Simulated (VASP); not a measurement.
# Ni (Fd-3m) in VASP: notebook, part 2 of 2

VASP 6.6.1.

### 3 Single point, revPBE (volume scaled by 1.08)

The input, INCAR:

```
PREC = Accurate
ENCUT = 520
EDIFF = 1E-6
ISMEAR = -1
SIGMA = 0.1
LREAL = F
LASPH = T
NELM = 100
ALGO = Normal
ISIF = 2
LWAVE = F
LCHARG = F
GGA = RE
NBANDS = 17
```

The input, KPOINTS:

```
regular mesh
0
Gamma
  17 17 17
```

The input, POSCAR:

```
Ni
1.0
    0.0000000000      2.6381243245      2.6381243245
    2.6381243245      0.0000000000      2.6381243245
    2.6381243245      2.6381243245      0.0000000000
Ni
2
Direct
    0.1250000000      0.1250000000      0.1250000000
    0.8750000000      0.8750000000      0.8750000000
```

Potentials or basis: VASP PAW PBE potentials, release 64 (Ni).

Run with:

```sh
$ cat potpaw_PBE.64/Ni/POTCAR > POTCAR
$ mpirun -np 1 vasp_std > vasp.out
```

OUTCAR:

```text
PREC = Accurate
   ENCUT = 520
   EDIFF = 1E-6
   ISMEAR = -1
   LREAL = F
   LASPH = T
   NELM = 100
   ISIF = 2
   GGA = RE

 ion  position               nearest neighbor table
   1  0.125  0.125  0.125-   2 2.28   2 2.28   2 2.28   2 2.28
   2  0.875  0.875  0.875-   1 2.28   1 2.28   1 2.28   1 2.28

  LATTYP: Found a face centered cubic cell.
 ALAT       =     5.2762486490

  Lattice vectors:

 A1 = (   0.0000000000,   2.6381243245,   2.6381243245)
 A2 = (   2.6381243245,   0.0000000000,   2.6381243245)
 A3 = (   2.6381243245,   2.6381243245,   0.0000000000)

Analysis of symmetry for initial positions (statically):
=====================================================================
 Subroutine PRICEL returns:
 Original cell was already a primitive cell.

 Routine SETGRP: Setting up the symmetry group for a
 face centered cubic supercell.

 Subroutine GETGRP returns: Found 48 space group operations
 (whereof 12 operations were pure point group operations)
 out of a pool of 48 trial point group operations.

The static configuration has the point symmetry D_3d.
 The point group associated with its full space group is O_h .

Analysis of symmetry for dynamics (positions and initial velocities):
=====================================================================
 Subroutine PRICEL returns:
 Original cell was already a primitive cell.

 Routine SETGRP: Setting up the symmetry group for a
 face centered cubic supercell.

 Subroutine GETGRP returns: Found 48 space group operations
 (whereof 12 operations were pure point group operations)
 out of a pool of 48 trial point group operations.

The dynamic configuration has the point symmetry D_3d.
 The point group associated with its full space group is O_h .

 Subroutine INISYM returns: Found 48 space group operations
 (whereof 12 operations are pure point group operations),
 and found     1 'primitive' translations

----------------------------------------------------------------------------------------

                                     Primitive cell

  volume of cell :      36.7211

  direct lattice vectors                    reciprocal lattice vectors
     0.000000000  2.638124325  2.638124325    -0.189528596  0.189528596  0.189528596
     2.638124325  0.000000000  2.638124325     0.189528596 -0.189528596  0.189528596
     2.638124325  2.638124325  0.000000000     0.189528596  0.189528596 -0.189528596

  length of vectors
     3.730871199  3.730871199  3.730871199     0.328273158  0.328273158  0.328273158

  position of ions in fractional coordinates (direct lattice)
     0.125000000  0.125000000  0.125000000
     0.875000000  0.875000000  0.875000000

  ion indices of the primitive-cell ions
   primitive index   ion index
                 1           1
                 2           2

----------------------------------------------------------------------------------------

 KPOINTS: regular mesh

Automatic generation of k-mesh.
 Grid dimensions read from file:
 generate k-points for:   17   17   17

 Generating k-lattice:

  Cartesian coordinates                     Fractional coordinates (reciprocal lattice)
    -0.011148741  0.011148741  0.011148741     0.058823529  0.000000000  0.000000000
     0.011148741 -0.011148741  0.011148741     0.000000000  0.058823529  0.000000000
     0.011148741  0.011148741 -0.011148741     0.000000000  0.000000000  0.058823529

  Length of vectors
     0.019310186  0.019310186  0.019310186

  Shift w.r.t. Gamma in fractional coordinates (k-lattice)
     0.000000000  0.000000000  0.000000000

 Subroutine IBZKPT returns following result:
 ===========================================

 Found    165 irreducible k-points:

 Following reciprocal coordinates:
            Coordinates               Weight
  0.000000  0.000000  0.000000      1.000000
  0.058824  0.000000  0.000000      8.000000
  0.117647  0.000000  0.000000      8.000000
  0.176471  0.000000  0.000000      8.000000
  0.235294  0.000000  0.000000      8.000000
  0.294118  0.000000  0.000000      8.000000
[... 16 lines left out ...]
 -0.176471  0.058824  0.000000     24.000000
 -0.117647  0.058824  0.000000     24.000000
 [... further k-points ...]
   k-points           NKPTS =    165   k-points in BZ     NKDIM =    165   number of bands    NBANDS=     17
   number of dos      NEDOS =    301   number of ions     NIONS =      2
   total plane-waves  NPLWV =  21952
   dimension x,y,z NGX =    28 NGY =   28 NGZ =   28
   dimension x,y,z NGXF=    56 NGYF=   56 NGZF=   56
   ions per type =               2
   NGX,Y,Z   is equivalent  to a cutoff of  12.48, 12.48, 12.48 a.u.
   NGXF,Y,Z  is equivalent  to a cutoff of  24.95, 24.95, 24.95 a.u.
 SYSTEM =  unknown system
   PREC   = accura    normal or accurate (medium, high low for compatibility)
   ISTART =      0    job   : 0-new  1-cont  2-samecut
   ICHARG =      2    charge: 1-file 2-atom 10-const
   ISPIN  =      1    spin polarized calculation?
   LNONCOLLINEAR =      F non collinear calculations
   LSORBIT =      F    spin-orbit coupling
   LASPH  =      T    aspherical Exc in radial PAW
   ENCUT  =  520.0 eV  38.22 Ry    6.18 a.u.   6.94  6.94  6.94*2*pi/ulx,y,z
   NELM   =    100;   NELMIN=  2; NELMDL= -5     # of ELM steps
   EDIFF  = 0.1E-05   stopping-criterion for ELM
   LREAL  =      F    real-space projection
   EDIFFG = 0.1E-04   stopping-criterion for IOM
   NSW    =      0    number of steps for IOM
   IBRION =     -1    ionic relax: 0-MD 1-quasi-New 2-CG
   NFREE  =      0    steps in history (QN), initial steepest desc. (CG)
   ISIF   =      2    stress and relaxation
   ISYM   =      2    0-nonsym 1-usesym 2-fastsym
   POTIM  = 0.5000    time-step for ionic-motion
   TEBEG  =    0.0;   TEEND  =   0.0 temperature during run
   PSTRESS=    0.0 pullay stress
   NELECT =      20.0000    total number of electrons
   NUPDOWN=      -1.0000    fix difference up-down
   EMIN   =  10.00;   EMAX   =-10.00  energy-range for DOS
   EFERMI =   0.00;   METHOD = LEGACY
   ISMEAR =    -1;   SIGMA  =   0.10  broadening in eV -4-tet -1-fermi 0-gaus
   EFERMI_NEDOS =   21; number of points for ismear=-14 and -15
   IALGO  =     38    algorithm
   IMIX   =      4    mixing-type and parameters
     AMIX     =   0.40;   BMIX     =  1.00
     AMIX_MAG =   1.60;   BMIX_MAG =  1.00
  volume/ion in A,a.u.               =      18.36       123.90
  Fermi-wavevector in a.u.,A,eV,Ry     =   1.336943  2.526456 24.319281  1.787417
  Thomas-Fermi vector in A             =   2.465530
   LORBIT       =      0    0 simple, 1 ext, 2 COOP (PROOUT), +10 PAW based schemes
   GGA     = RE    functional components
   LHFCALC =     F    Hartree Fock is set to
   AEXX    =    0.0000 exact exchange contribution
   IVDW    =     0    specifies the selected vdW correction
   LEPSILON=     F    determine dielectric tensor
   LRPA    =     F    only Hartree local field effects (RPA)
 non-spin polarized calculation
  energy-cutoff  :      520.00
  volume of cell :       36.72
 maximum number of plane-waves:      1010
   NGX = 13   NGY = 13   NGZ = 13

 number of electron      19.9999995 magnetization

 Free energy of the ion-electron system (eV)
  ---------------------------------------------------
  ext. energy  EPLUGINS =         0.00000000
  ---------------------------------------------------
  free energy    TOTEN  =        -7.70658590 eV

  energy without entropy =       -7.47920652  energy(sigma->0) =       -7.59289621

 E-fermi :   3.6959     XC(G=0): -10.0370

 val. band max:        3.6956034001   @ k =  -0.4118   0.2941   0.0000
 cond. band min:       3.6961474381   @ k =   0.2941   0.1765   0.0588
 fundamental gap:      0.0005440381
 Fermi energy:         3.6958607590

 k-point     1 :       0.0000    0.0000    0.0000
  band No.  band energies     occupation
      1      -2.1458      2.00000
      2       1.4810      2.00000
      3       1.4810      2.00000
      4       1.4947      2.00000
      5       1.4947      2.00000
      6       1.4947      2.00000
[... 9 lines left out ...]
     16      15.4011      0.00000
     17      15.4011      0.00000
[... 441 lines left out ...]
 k-point    24 :      -0.1176    0.0588    0.0000
  band No.  band energies     occupation
      1      -1.7874      2.00000
      2       1.3041      2.00000
      3       1.4010      2.00000
      4       1.5104      2.00000
      5       1.6443      2.00000
      6       1.7230      2.00000
[... 9 lines left out ...]
     16      16.3480      0.00000
     17      17.1096      0.00000

 [... further k-points ...]

------------------------ aborting loop because EDIFF is reached ----------------------------------------

  FORCE on cell =-STRESS in cart. coord.  units (eV):
  Direction    XX          YY          ZZ          XY          YZ          ZX
  --------------------------------------------------------------------------------------
  -------------------------------------------------------------------------------------
  Total       -1.1785911     -1.1785911     -1.1785911      0.0000000      0.0000000     -0.0000000
  in kB      -51.4230663    -51.4230663    -51.4230663      0.0000000      0.0000000     -0.0000000
  external PRESSURE =     -51.4230663 kB  Pullay stress =       0.0000000 kB

 VOLUME and BASIS-vectors are now :
 -----------------------------------------------------------------------------
  energy-cutoff  :      520.00
  volume of cell :       36.72
      direct lattice vectors                 reciprocal lattice vectors
     0.000000000  2.638124325  2.638124325    -0.189528596  0.189528596  0.189528596
     2.638124325  0.000000000  2.638124325     0.189528596 -0.189528596  0.189528596
     2.638124325  2.638124325  0.000000000     0.189528596  0.189528596 -0.189528596

 POSITION                                       TOTAL-FORCE (eV/Angst)
 -----------------------------------------------------------------------------------
      0.65953      0.65953      0.65953         0.000000      0.000000      0.000000
      4.61672      4.61672      4.61672        -0.000000     -0.000000     -0.000000
 -----------------------------------------------------------------------------------
    total drift:                                0.000000      0.000000     -0.000000

  FREE ENERGIE OF THE ION-ELECTRON SYSTEM (eV)
  ---------------------------------------------------
  free  energy   TOTEN  =        -7.7065858995 eV

  energy  without entropy=       -7.4792065150  energy(sigma->0) =       -7.59289621
```

OSZICAR:

```text
N       E                     dE             d eps       ncg     rms          rms(c)
DAV:   1     0.931106820187E+02    0.93111E+02   -0.94239E+03  5626   0.147E+03
DAV:   2    -0.593881735269E+01   -0.99049E+02   -0.92692E+02  5628   0.238E+02
DAV:   3    -0.890880432835E+01   -0.29700E+01   -0.28997E+01  6366   0.565E+01
DAV:   4    -0.894233535576E+01   -0.33531E-01   -0.33519E-01  7103   0.536E+00
DAV:   5    -0.894309335925E+01   -0.75800E-03   -0.75798E-03  6544   0.721E-01    0.104E+01
DAV:   6    -0.916646335101E+01   -0.22337E+00   -0.14861E+01  6476   0.668E+01    0.123E+01
DAV:   7    -0.771168707659E+01    0.14548E+01   -0.61603E+00  6550   0.349E+01    0.148E+00
DAV:   8    -0.770899393430E+01    0.26931E-02   -0.34715E-02  5869   0.146E+00    0.674E-01
DAV:   9    -0.770675424882E+01    0.22397E-02   -0.77577E-03  8059   0.120E+00    0.180E-01
DAV:  10    -0.770658829625E+01    0.16595E-03   -0.44876E-04  7137   0.286E-01    0.274E-02
DAV:  11    -0.770658604261E+01    0.22536E-05   -0.12108E-05  6572   0.279E-02    0.592E-03
DAV:  12    -0.770658589945E+01    0.14316E-06   -0.30655E-07  3460   0.590E-03
   1 F= -.77065859E+01 E0= -.75928962E+01  d E =-.227379E+00
```

stdout:

```text
POSCAR found type information on POSCAR Ni
 POSCAR found :  1 types and       2 ions
 scaLAPACK will be used
 -----------------------------------------------------------------------------
|                                                                             |
|                                                                             |
|     You enforced a specific xc type in the INCAR file but a different       |
|     I HOPE YOU KNOW WHAT YOU ARE DOING!                                     |
|                                                                             |
 -----------------------------------------------------------------------------

 LDA part: xc-table for (Slater+PW92), standard interpolation
 POSCAR, INCAR and KPOINTS ok, starting setup
 FFT: planning ... GRIDC
 FFT: planning ... GRID_SOFT
 FFT: planning ... GRID
 WAVECAR not read
 entering main loop
```

It took 59 s on 1 thread of Intel Xeon 6975P-C, shared host; peak memory 0.22 GiB.

What came out:

- Free energy: -7.7066 eV
- Pressure: -5.1 GPa
- Band gap on the k mesh: zero (band 10 reaches 3.74 eV, above the bottom of band 11 at 3.49 eV)

Levels at points of the mesh, in eV from the Fermi level:
```csv
k point,band 8,band 9,band 10,band 11,band 12,band 13
"(0.00, 0.00, 0.00)",-0.92,-0.92,-0.09,-0.09,11.01,11.01
```

Caveat: the PAW data sets were made with another functional, which shifts forces and pressure a little; the run has no spin polarisation.

### 4 Single point, revPBE, collinear spin, antiferromagnetic start

The input, INCAR:

```
SYSTEM = Ni
  ALGO = Normal
  EDIFF = 1E-6
  ENCUT = 520
  GGA = RE
  ISIF = 2
  ISMEAR = -1
  ISPIN = 2
  LASPH = .TRUE.
  LCHARG = .TRUE.
  LELF = .TRUE.
  LMAXMIX = 4
  LORBIT = 11
  LREAL = .FALSE.
  LVHAR = .TRUE.
  LWAVE = .FALSE.
  MAGMOM = 0.8 -0.8
  NBANDS = 21
  NELM = 150
  PREC = Accurate
  SIGMA = 0.05
```

The input, KPOINTS:

```
k-points
0
G
  11 11 11
  0 0 0
```

The input, POSCAR:

```
Ni
1.0
    0.0000000000      2.5729036913      2.5729036913
    2.5729036913      0.0000000000      2.5729036913
    2.5729036913      2.5729036913      0.0000000000
Ni
2
Direct
    0.1250000000      0.1250000000      0.1250000000
    0.8750000000      0.8750000000      0.8750000000
```

Run with:

```sh
$ cat potpaw_PBE.64/Ni/POTCAR > POTCAR
$ mpirun -np 1 vasp_std > vasp.out
```

It took 84 s on 1 thread of Intel Xeon Platinum 8259CL at 2.50GHz (Skylake/Cascade Lake), shared host; peak memory 0.2 GiB.

It converged, with:

```
Free energy                                           : -7.6580 eV
Pressure                                              : -0.3 GPa
Band gap on the k mesh                                : zero (filled and empty bands overlap)
Net moment                                            : 0.00 μB per cell
Valence electrons inside the program's atomic spheres : Ni 9.19
```

Levels at points of the mesh, in eV from the Fermi level:
Spin up:
| k point | band 6 | band 7 | band 8 | band 9 | band 10 | band 11 | band 12 | band 13 | band 14 | band 15 |
| --- | --- | --- | --- | --- | --- | --- | --- | --- | --- | --- |
| (0.00, 0.00, 0.00) | -2.41 | -1.00 | -1.00 | -1.00 | -0.07 | -0.07 | 11.66 | 11.66 | 11.66 | 12.27 |
Spin down:
| k point | band 7 | band 8 | band 9 | band 10 | band 11 | band 12 | band 13 | band 14 |
| --- | --- | --- | --- | --- | --- | --- | --- | --- |
| (0.00, 0.00, 0.00) | -1.00 | -1.00 | -1.00 | -0.07 | -0.07 | 11.66 | 11.66 | 11.66 |

Caveat: the PAW data sets were made with another functional, which shifts forces and pressure a little.

### 5 Single point, revPBE, collinear spin, ferromagnetic start (volume scaled by 0.88)

The input, INCAR:

```
SYSTEM = Ni
PREC = Accurate ; ENCUT = 520
EDIFF = 1E-6 ; ISMEAR = -1
SIGMA = 0.05 ; LREAL = .FALSE.
LASPH = .TRUE. ; NELM = 150
ALGO = Normal ; ISIF = 2
LWAVE = .FALSE. ; LCHARG = .FALSE.
ISPIN = 2 ; MAGMOM = -0.849 -0.849
LORBIT = 11 ; LMAXMIX = 4
GGA = RE ; NBANDS = 21
```

The input, KPOINTS:

```
Automatic mesh
0
G
  12 12 12
  0 0 0
```

The input, POSCAR:

```
Ni
1.0
    0.0000000000      2.4655723674      2.4655723674
    2.4655723674      0.0000000000      2.4655723674
    2.4655723674      2.4655723674      0.0000000000
Ni
2
Direct
    0.1250000000      0.1250000000      0.1250000000
    0.8750000000      0.8750000000      0.8750000000
```

Run with:

```sh
$ cat potpaw_PBE.64/Ni/POTCAR > POTCAR
$ mpirun -np 1 vasp_std > vasp.out
```

Wall time 2 min (1 thread of Intel Xeon Platinum 8259CL at 2.50GHz (Skylake/Cascade Lake), shared host); peak memory 0.21 GiB.

It converged, with:

| Quantity | Value |
| --- | --- |
| Free energy | -7.6800 eV |
| Pressure | 14.2 GPa |
| Net moment | -1.54 μB per cell |
| Site moments | Ni -0.77 μB |
| Valence electrons inside the program's atomic spheres | Ni 9.35 |

Levels at points of the mesh, in eV from the Fermi level:
Spin up:
```tsv
k point	band 7	band 8	band 9	band 10	band 11	band 12
(0.00, 0.00, 0.00)	-1.03	-1.03	-1.03	0.15	0.15	12.70
(0.50, 0.00, 0.00)	-1.70	-0.64	-0.64	-0.01	-0.01	1.19
(0.50, 0.50, 0.00)	-1.28	-1.28	0.15	0.15	1.56	1.56
```
Spin down:
```csv
k point,band 8,band 9,band 10,band 11,band 12,band 13,band 14,band 15
"(0.00, 0.00, 0.00)",-1.85,-1.85,-0.77,-0.77,12.56,12.56,12.56,13.00
"(0.50, 0.00, 0.00)",-1.48,-1.48,-0.94,-0.94,0.48,9.13,9.13,12.58
"(0.50, 0.50, 0.00)",-2.10,-0.79,-0.79,1.06,1.06,4.63,4.63,9.80
```

Caveat: the PAW data sets were made with another functional, which shifts forces and pressure a little.

### 6 Summary

| spin | cell | k mesh | smearing | gap on the mesh (eV) | pressure (GPa) | moment (μB) |
| --- | --- | --- | --- | --- | --- | --- |
| off | a = 3.636 Å, angles 60.0°, 2 atoms | 17 × 17 × 17 | fermi-dirac 0.1 eV | none | 0.1 | - |
| off | a = 3.731 Å, angles 60.0°, 2 atoms | 17 × 17 × 17 | fermi-dirac 0.1 eV | none | -5.1 | - |
| collinear, antiferromagnetic start | a = 3.639 Å, angles 60.0°, 2 atoms | 11 × 11 × 11 | fermi-dirac 0.05 eV | none | -0.3 | 0.00 |
| collinear, ferromagnetic start | a = 3.487 Å, angles 60.0°, 2 atoms | 12 × 12 × 12 | fermi-dirac 0.05 eV | none | 14.2 | 1.54 |

Alike in all rows: task single point; level revPBE; potentials or basis VASP PAW PBE potentials, release 64 (Ni); cutoff (eV) 520.

Caveats: the PAW data sets were made with another functional, which shifts forces and pressure a little.

Total energies depend on the potentials used, so only differences within one code and one set of settings carry meaning.
